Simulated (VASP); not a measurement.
# SiHC (P6_3mc) in VASP: notebook

Runs on SiHC. Level: PBE. Tasks: single point, relaxation of cell and atoms.

Everything below comes from runs of VASP 6.6.1. Logs are shortened: lines on timing, memory, paths and dates and some standing lists are left out, and cuts for length are marked.

**1. The cell of the first run**

It takes space group P6_3mc (No. 186, hexagonal). The conventional cell has a = 3.185 Å, b = 3.185 Å, c = 6.690 Å, α = 90.00°, β = 90.00°, γ = 120.00°. Si (site symmetry 3m) has 3 C at 1.89 Å and 6 H at 2.42 to 2.56 Å within 2.6 Å. Within 1.5 Å of H (site symmetry 3m) lie 1 C at 1.13 Å. C (site symmetry 3m) has 1 H at 1.13 Å within 1.5 Å.

The cell was built from a structure type or drawn by symmetry, and may not be a known phase.

**2. Single point, PBE**

INCAR

```
ALGO = Normal
EDIFF = 1E-6
ENCUT = 600
GGA = PE
GGA_COMPAT = False
ISIF = 2
ISMEAR = 0
LASPH = True
LCHARG = False
LREAL = False
LWAVE = False
NBANDS = 18
NELM = 120
PREC = Accurate
SIGMA = 0.1
```

KPOINTS

```
k-points
0
Gamma
  6 6 2
```

POSCAR

```
SiHC
1.0
    3.1848395403      0.0000000032      0.0000000000
   -1.5924197730      2.7581519473      0.0000000000
    0.0000000000      0.0000000000      6.6901409753
Si H C
2 2 2
Direct
    0.0000000000      0.0000000000      0.0484493123
    0.0000000000      0.0000000000      0.5484493123
    0.6666666667      0.3333333333      0.8137501135
    0.3333333333      0.6666666667      0.3137501135
    0.6666666667      0.3333333333     -0.0175594358
    0.3333333333      0.6666666667      0.4824405642
```

Potentials or basis: VASP PAW PBE potentials, release 64 (Si, H, C).

Started as:

```console
> cat potpaw_PBE.64/Si/POTCAR potpaw_PBE.64/H/POTCAR potpaw_PBE.64/C/POTCAR > POTCAR
> mpirun -np 1 vasp_std > vasp.out
```

OUTCAR:

```text
EDIFF = 1E-6
   ENCUT = 600
   GGA = PE
   ISIF = 2
   ISMEAR = 0
   LASPH = True
   LREAL = False
   NELM = 120
   PREC = Accurate

 ion  position               nearest neighbor table
   1  0.000  0.000  0.048-   5 1.89   5 1.89   5 1.89
   2  0.000  0.000  0.548-   6 1.89   6 1.89   6 1.89
   3  0.667  0.333  0.814-   5 1.13
   4  0.333  0.667  0.314-   6 1.13
   5  0.667  0.333  0.982-   3 1.13   1 1.89   1 1.89   1 1.89
   6  0.333  0.667  0.482-   4 1.13   2 1.89   2 1.89   2 1.89

  LATTYP: Found a hexagonal cell.
 ALAT       =     3.1848395403
 C/A-ratio  =     2.1006210488

  Lattice vectors:

 A1 = (   3.1848395403,   0.0000000032,   0.0000000000)
 A2 = (  -1.5924197730,   2.7581519473,   0.0000000000)
 A3 = (   0.0000000000,   0.0000000000,   6.6901409753)

Analysis of symmetry for initial positions (statically):
=====================================================================
 Subroutine PRICEL returns:
 Original cell was already a primitive cell.

 Routine SETGRP: Setting up the symmetry group for a
 hexagonal supercell.

 Subroutine GETGRP returns: Found 12 space group operations
 (whereof  6 operations were pure point group operations)
 out of a pool of 24 trial point group operations.

The static configuration has the point symmetry C_3v.
 The point group associated with its full space group is C_6v.

Analysis of symmetry for dynamics (positions and initial velocities):
=====================================================================
 Subroutine PRICEL returns:
 Original cell was already a primitive cell.

 Routine SETGRP: Setting up the symmetry group for a
 hexagonal supercell.

 Subroutine GETGRP returns: Found 12 space group operations
 (whereof  6 operations were pure point group operations)
 out of a pool of 24 trial point group operations.

The dynamic configuration has the point symmetry C_3v.
 The point group associated with its full space group is C_6v.

 Subroutine INISYM returns: Found 12 space group operations
 (whereof  6 operations are pure point group operations),
 and found     1 'primitive' translations

----------------------------------------------------------------------------------------

                                     Primitive cell

  volume of cell :      58.7680

  direct lattice vectors                    reciprocal lattice vectors
     3.184839540  0.000000003  0.000000000     0.313987561  0.181280803  0.000000000
    -1.592419773  2.758151947  0.000000000    -0.000000000  0.362561606  0.000000000
     0.000000000  0.000000000  6.690140975     0.000000000  0.000000000  0.149473681

  length of vectors
     3.184839540  3.184839540  6.690140975     0.362561606  0.362561606  0.149473681

  position of ions in fractional coordinates (direct lattice)
     0.000000000  0.000000000  0.048449312
     0.000000000  0.000000000  0.548449312
     0.666666667  0.333333333  0.813750113
     0.333333333  0.666666667  0.313750113
     0.666666667  0.333333333  0.982440564
     0.333333333  0.666666667  0.482440564

  ion indices of the primitive-cell ions
   primitive index   ion index
                 1           1
                 2           2
                 3           3
                 4           4
                 5           5
                 6           6

----------------------------------------------------------------------------------------

 KPOINTS: k-points

Automatic generation of k-mesh.
 Grid dimensions read from file:
 generate k-points for:    6    6    2

 Generating k-lattice:

  Cartesian coordinates                     Fractional coordinates (reciprocal lattice)
     0.052331260  0.030213467  0.000000000     0.166666667  0.000000000  0.000000000
    -0.000000000  0.060426934  0.000000000     0.000000000  0.166666667  0.000000000
     0.000000000  0.000000000  0.074736841     0.000000000  0.000000000  0.500000000

  Length of vectors
     0.060426934  0.060426934  0.074736841

  Shift w.r.t. Gamma in fractional coordinates (k-lattice)
     0.000000000  0.000000000  0.000000000

 Subroutine IBZKPT returns following result:
 ===========================================

 Found     14 irreducible k-points:

 Following reciprocal coordinates:
            Coordinates               Weight
  0.000000  0.000000  0.000000      1.000000
  0.166667 -0.000000  0.000000      6.000000
  0.333333  0.000000  0.000000      6.000000
  0.500000  0.000000  0.000000      3.000000
  0.166667  0.166667  0.000000      6.000000
  0.333333  0.166667  0.000000     12.000000
  0.333333  0.333333  0.000000      2.000000
  0.000000  0.000000  0.500000      1.000000
  0.166667 -0.000000  0.500000      6.000000
  0.333333  0.000000  0.500000      6.000000
  0.500000  0.000000  0.500000      3.000000
  0.166667  0.166667  0.500000      6.000000
  0.333333  0.166667  0.500000     12.000000
  0.333333  0.333333  0.500000      2.000000
   k-points           NKPTS =     14   k-points in BZ     NKDIM =     14   number of bands    NBANDS=     18
   number of dos      NEDOS =    301   number of ions     NIONS =      6
   total plane-waves  NPLWV =  42336
   dimension x,y,z NGX =    28 NGY =   28 NGZ =   54
   dimension x,y,z NGXF=    56 NGYF=   56 NGZF=  108
   ions per type =               2   2   2
   NGX,Y,Z   is equivalent  to a cutoff of  14.62, 14.62, 13.42 a.u.
   NGXF,Y,Z  is equivalent  to a cutoff of  29.23, 29.23, 26.84 a.u.
 SYSTEM =  unknown system
   PREC   = accura    normal or accurate (medium, high low for compatibility)
   ISTART =      0    job   : 0-new  1-cont  2-samecut
   ICHARG =      2    charge: 1-file 2-atom 10-const
   ISPIN  =      1    spin polarized calculation?
   LNONCOLLINEAR =      F non collinear calculations
   LSORBIT =      F    spin-orbit coupling
   LASPH  =      T    aspherical Exc in radial PAW
   ENCUT  =  600.0 eV  44.10 Ry    6.64 a.u.   6.36  6.36 13.36*2*pi/ulx,y,z
   NELM   =    120;   NELMIN=  2; NELMDL= -5     # of ELM steps
   EDIFF  = 0.1E-05   stopping-criterion for ELM
   LREAL  =      F    real-space projection
[... 7 lines left out ...]
   TEBEG  =    0.0;   TEEND  =   0.0 temperature during run
   PSTRESS=    0.0 pullay stress
   NELECT =      18.0000    total number of electrons
   NUPDOWN=      -1.0000    fix difference up-down
   EMIN   =  10.00;   EMAX   =-10.00  energy-range for DOS
   EFERMI =   0.00;   METHOD = LEGACY
   ISMEAR =     0;   SIGMA  =   0.10  broadening in eV -4-tet -1-fermi 0-gaus
   EFERMI_NEDOS =   21; number of points for ismear=-14 and -15
   IALGO  =     38    algorithm
   IMIX   =      4    mixing-type and parameters
     AMIX     =   0.40;   BMIX     =  1.00
     AMIX_MAG =   1.60;   BMIX_MAG =  1.00
  volume/ion in A,a.u.               =       9.79        66.10
  Fermi-wavevector in a.u.,A,eV,Ry     =   1.103533  2.085375 16.568972  1.217785
  Thomas-Fermi vector in A             =   2.239992
   LORBIT       =      0    0 simple, 1 ext, 2 COOP (PROOUT), +10 PAW based schemes
   GGA     = PE    functional components
   LHFCALC =     F    Hartree Fock is set to
   AEXX    =    0.0000 exact exchange contribution
   IVDW    =     0    specifies the selected vdW correction
   LEPSILON=     F    determine dielectric tensor
   LRPA    =     F    only Hartree local field effects (RPA)
 non-spin polarized calculation
 Gauss-broadening in eV      SIGMA  =   0.10
  energy-cutoff  :      600.00
  volume of cell :       58.77
 maximum number of plane-waves:      1983
 NGX is ok and might be reduce to    28
   NGX = 13   NGY = 13   NGZ = 27

 number of electron      18.0000000 magnetization

 Free energy of the ion-electron system (eV)
  ---------------------------------------------------
  ext. energy  EPLUGINS =         0.00000000
  ---------------------------------------------------
  free energy    TOTEN  =       -33.67443419 eV

  energy without entropy =      -33.66419255  energy(sigma->0) =      -33.66931337

 E-fermi :   6.3655     XC(G=0): -10.2198

 val. band max:        6.3203910714   @ k =   0.3333   0.0000   0.5000
 cond. band min:       6.6234032147   @ k =   0.1667   0.1667   0.0000
 fundamental gap:      0.3030121433
 Fermi energy:         6.3654855724

 k-point     1 :       0.0000    0.0000    0.0000
  band No.  band energies     occupation
      1      -9.5388      2.00000
      2      -8.4843      2.00000
      3      -3.4448      2.00000
      4       0.3911      2.00000
      5       3.7919      2.00000
      6       3.7919      2.00000
[... 10 lines left out ...]
     17      16.0688      0.00000
     18      17.0054      0.00000

 k-point     2 :       0.1667   -0.0000    0.0000
  band No.  band energies     occupation
      1      -9.1279      2.00000
      2      -8.1156      2.00000
      3      -3.0773      2.00000
      4       0.3379      2.00000
      5       1.9368      2.00000
      6       2.2024      2.00000
[... 10 lines left out ...]
     17      14.1416      0.00000
     18      16.2532      0.00000

 k-point     3 :       0.3333    0.0000    0.0000
  band No.  band energies     occupation
      1      -7.9961      2.00000
      2      -7.1762      2.00000
      3      -2.3121      2.00000
      4      -1.2831      2.00000
      5      -0.3363      2.00000
      6       0.9554      2.00000
[... 10 lines left out ...]
     17      15.2786      0.00000
     18      15.9304      0.00000

 k-point     4 :       0.5000    0.0000    0.0000
  band No.  band energies     occupation
      1      -6.8963      2.00000
      2      -6.6692      2.00000
      3      -2.8616      2.00000
      4      -2.4223      2.00000
      5      -0.4677      2.00000
      6       0.4880      2.00000
[... 165 lines left out ...]
      4      -1.3451      2.00000
      5       0.6317      2.00000
      6       0.6317      2.00000
[... 10 lines left out ...]
     17      14.8337      0.00000
     18      14.8337      0.00000

 k-point    13 :       0.3333    0.1667    0.5000
  band No.  band energies     occupation
      1      -6.8541      2.00000
      2      -6.8541      2.00000
      3      -2.2515      2.00000
      4      -2.2515      2.00000
      5       0.1458      2.00000
      6       0.1458      2.00000
[... 10 lines left out ...]
     17      15.6941      0.00000
     18      15.6941      0.00000

 k-point    14 :       0.3333    0.3333    0.5000
  band No.  band energies     occupation
      1      -6.3715      2.00000
      2      -6.3715      2.00000
      3      -2.1924      2.00000
      4      -2.1924      2.00000
      5      -0.7372      2.00000
      6      -0.7372      2.00000
[... 10 lines left out ...]
     17      16.1779      0.00000
     18      16.1779      0.00000

------------------------ aborting loop because EDIFF is reached ----------------------------------------

  FORCE on cell =-STRESS in cart. coord.  units (eV):
  Direction    XX          YY          ZZ          XY          YZ          ZX
  --------------------------------------------------------------------------------------
  -------------------------------------------------------------------------------------
  Total       -0.0494374     -0.0494374      0.0389287      0.0000000      0.0000000      0.0000000
  in kB       -1.3478002     -1.3478002      1.0613027      0.0000000      0.0000000      0.0000000
  external PRESSURE =      -0.5447659 kB  Pullay stress =       0.0000000 kB

 VOLUME and BASIS-vectors are now :
 -----------------------------------------------------------------------------
  energy-cutoff  :      600.00
  volume of cell :       58.77
      direct lattice vectors                 reciprocal lattice vectors
     3.184839540  0.000000003  0.000000000     0.313987561  0.181280803  0.000000000
    -1.592419773  2.758151947  0.000000000    -0.000000000  0.362561606  0.000000000
     0.000000000  0.000000000  6.690140975     0.000000000  0.000000000  0.149473681

 POSITION                                       TOTAL-FORCE (eV/Angst)
 -----------------------------------------------------------------------------------
      0.00000      0.00000      0.32413         0.000000      0.000000     -0.000593
      0.00000      0.00000      3.66920         0.000000     -0.000000     -0.000593
      1.59242      0.91938      5.44410         0.000000      0.000000     -0.035374
     -0.00000      1.83877      2.09903         0.000000     -0.000000     -0.035374
      1.59242      0.91938      6.57267        -0.000000      0.000000      0.035967
     -0.00000      1.83877      3.22760         0.000000     -0.000000      0.035967
 -----------------------------------------------------------------------------------
    total drift:                               -0.000000     -0.000000      0.000244

  FREE ENERGIE OF THE ION-ELECTRON SYSTEM (eV)
  ---------------------------------------------------
  free  energy   TOTEN  =       -33.6744341942 eV

  energy  without entropy=      -33.6641925483  energy(sigma->0) =      -33.66931337
```

Run time: 48 s. Hardware: 1 thread of AMD EPYC 7R13, shared host; peak memory 0.16 GiB.

Results:

| Item | Value |
| --- | --- |
| Free energy | -33.6744 eV |
| Pressure | -0.1 GPa |
| Largest force | 0.036 eV/Å |
| Band gap on the k mesh | zero (bands 9 and 10 overlap by 1.71 eV) |

Forces on the atoms (eV/Å):
```
Si   0.000  0.000 -0.001
Si   0.000  0.000 -0.001
H    0.000  0.000 -0.035
H    0.000  0.000 -0.035
C    0.000  0.000  0.036
C    0.000  0.000  0.036
```

Stress tensor (GPa, compression positive):
```
-0.13  0.00  0.00
 0.00 -0.13  0.00
 0.00  0.00  0.11
```

Levels at points of the mesh, in eV from the Fermi level:
```csv
k point,band 7,band 8,band 9,band 10,band 11,band 12
"(0.00, 0.00, 0.00)",-2.55,-2.55,-1.13,1.99,2.91,3.77
"(0.50, 0.00, 0.00)",-4.25,-3.84,-1.10,1.15,2.01,2.33
"(0.00, 0.00, 0.50)",-2.56,-2.56,1.00,1.00,3.13,3.13
"(0.50, 0.00, 0.50)",-4.06,-4.06,-0.71,-0.71,2.53,2.53
```

Caveat: the k points lie up to 0.47 Å⁻¹ apart, too coarse for converged energies and pressures of a metal.

**3. Single point, PBE**

This run uses another cell than the first one, of 10.96 Å³/atom.

INCAR

```
SYSTEM = SiHC
  PREC = Accurate
  ENCUT = 600
  EDIFF = 1E-6
  ISMEAR = 0
  SIGMA = 0.1
  LREAL = .FALSE.
  LASPH = .TRUE.
  NELM = 120
  ALGO = Normal
  ISIF = 2
  LWAVE = .FALSE.
  LCHARG = .FALSE.
  GGA = PE
  NBANDS = 18
  GGA_COMPAT = .FALSE.
```

KPOINTS

```
Automatic mesh
0
G
  6 6 2
  0 0 0
```

POSCAR

```
SiHC
1.0
    2.8521895100      0.0000000000      0.0000000000
   -1.4260947600      2.4700685700      0.0000000000
    0.0000000000      0.0000000000      9.3383808400
Si H C
2 2 2
Direct
    0.0000000000      0.0000000000      0.0008180000
    0.0000000000      0.0000000000      0.5008180000
    0.6666666700      0.3333333300      0.7444689900
    0.3333333300      0.6666666700      0.2444689900
    0.6666666700      0.3333333300      0.0993530000
    0.3333333300      0.6666666700      0.5993530000
```

Potentials or basis: VASP PAW PBE potentials, release 64 (Si, H, C).

Started as:

```console
> cat potpaw_PBE.64/Si/POTCAR potpaw_PBE.64/H/POTCAR potpaw_PBE.64/C/POTCAR > POTCAR
> mpirun -np 1 vasp_std > vasp.out
```

It took 48 s on 1 thread of AMD EPYC 7R13, shared host; peak memory 0.17 GiB.

The run converged. Its results:

- Free energy: -26.9302 eV
- Pressure: -1.7 GPa
- Largest force: 1.842 eV/Å
- Band gap on the k mesh: zero (bands 9 and 10 overlap by 1.91 eV)

Forces in eV/Å, atoms in the order of the input:
```
Si   0.000  0.000  1.842
Si   0.000  0.000  1.842
H    0.000  0.000 -0.169
H    0.000  0.000 -0.169
C    0.000  0.000 -1.673
C    0.000  0.000 -1.673
```

Stress tensor (GPa, compression positive):
```
  7.69   0.00   0.00
  0.00   7.69   0.00
  0.00   0.00 -20.58
```

Levels at points of the mesh, in eV from the Fermi level:
| k point | band 7 | band 8 | band 9 | band 10 | band 11 | band 12 |
| --- | --- | --- | --- | --- | --- | --- |
| (0.00, 0.00, 0.00) | 0.66 | 0.66 | 0.66 | 0.68 | 2.03 | 5.62 |
| (0.50, 0.00, 0.00) | -1.52 | -1.39 | -1.36 | -0.40 | 1.22 | 1.38 |
| (0.00, 0.00, 0.50) | 0.66 | 0.66 | 0.66 | 0.66 | 4.35 | 4.35 |
| (0.50, 0.00, 0.50) | -1.37 | -1.37 | -1.24 | -1.24 | 1.78 | 1.78 |

Caveat: the k points lie up to 0.42 Å⁻¹ apart, too coarse for converged energies and pressures of a metal; forces of over 1 eV/Å act on the atoms, so gaps and moduli don't describe the material at rest.

**4. Single point, PBE**

This run uses another cell than the first one, of 10.38 Å³/atom.

INCAR is that of step 3.

KPOINTS

```
Automatic mesh
0
G
  6 6 4
  0 0 0
```

POSCAR

```
SiHC
1.0
    3.1286895670      0.0000000000      0.0000000000
   -1.5643447835      2.7095246456      0.0000000000
    0.0000000000      0.0000000000      7.3499508613
Si H C
2 2 2
Direct
    0.0000000000      0.0000000000      0.0473302860
    0.0000000000      0.0000000000      0.5473302860
    0.6666666667      0.3333333333      0.8204614955
    0.3333333333      0.6666666667      0.3204614955
    0.6666666667      0.3333333333      0.9768482085
    0.3333333333      0.6666666667      0.4768482085
```

Started as:

```console
> cat potpaw_PBE.64/Si/POTCAR potpaw_PBE.64/H/POTCAR potpaw_PBE.64/C/POTCAR > POTCAR
> mpirun -np 1 vasp_std > vasp.out
```

Run time: 66 s. Hardware: 1 thread of AMD EPYC 7R13, shared host; peak memory 0.18 GiB.

It converged, with:

- Free energy: -33.7434 eV
- Pressure: 0.1 GPa
- Largest force: 0.017 eV/Å
- Band gap on the k mesh: zero (bands 9 and 10 overlap by 0.95 eV)

Forces in eV/Å, atoms in the order of the input:
```
Si   0.000  0.000  0.010
Si   0.000  0.000  0.010
H    0.000  0.000 -0.017
H    0.000  0.000 -0.017
C    0.000  0.000  0.007
C    0.000  0.000  0.007
```

Levels at points of the mesh, in eV from the Fermi level:
| k point | band 5 | band 6 | band 7 | band 8 | band 9 | band 10 | band 11 | band 12 | band 13 | band 14 |
| --- | --- | --- | --- | --- | --- | --- | --- | --- | --- | --- |
| (0.00, 0.00, 0.00) | -2.10 | -2.10 | -2.09 | -2.09 | -1.86 | 2.25 | 3.77 | 3.95 | 6.08 | 6.08 |
| (0.50, 0.00, 0.00) | -6.47 | -5.76 | -3.76 | -3.55 | -0.83 | 0.92 | 2.14 | 2.39 | 4.51 | 5.04 |
| (0.00, 0.00, 0.50) | -2.09 | -2.09 | -2.09 | -2.09 | 0.39 | 0.39 | 3.80 | 3.80 | 6.13 | 6.13 |
| (0.50, 0.00, 0.50) | -5.97 | -5.97 | -3.65 | -3.65 | -0.54 | -0.54 | 2.76 | 2.76 | 5.02 | 5.02 |

Caveat: the k points lie up to 0.39 Å⁻¹ apart, too coarse for converged energies and pressures of a metal.

[end of part 1 of 2]
